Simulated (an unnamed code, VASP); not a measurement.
**Pt3Rh: VASP beside the unnamed code**

```
Rh Pt
1.0
     3.90987    0.00000    0.00000
     0.00000    3.90987    0.00000
     0.00000    0.00000    3.90987
Rh Pt
1 3
Direct
  0.50000 0.50000 0.50000
  0.50000 0.00000 0.00000
  0.00000 0.50000 0.00000
  0.00000 0.00000 0.50000
```

Alike in both runs: task single point; functional PBEsol; k mesh 7 × 7 × 7; occupations gaussian, width 0.15 eV; no spin polarisation.

```csv
,VASP,unnamed code
version,VASP 6.6.1,unnamed code
potentials or method,"VASP PAW PBE potentials, release 64 (Rh_pv, Pt), cutoff 500 eV","plane waves, PAW"
valence electrons in the cell,45,71
```

```csv
,VASP,unnamed code,unnamed code less VASP
pressure (GPa),-5.8,-5.5,+0.30
```

VASP's potentials were made for PBE, not for PBEsol. VASP's potentials hold 45 valence electrons a cell and the unnamed code's 71, so a difference there can come from the potentials and not from the codes.

Spin-orbit coupling is off throughout.
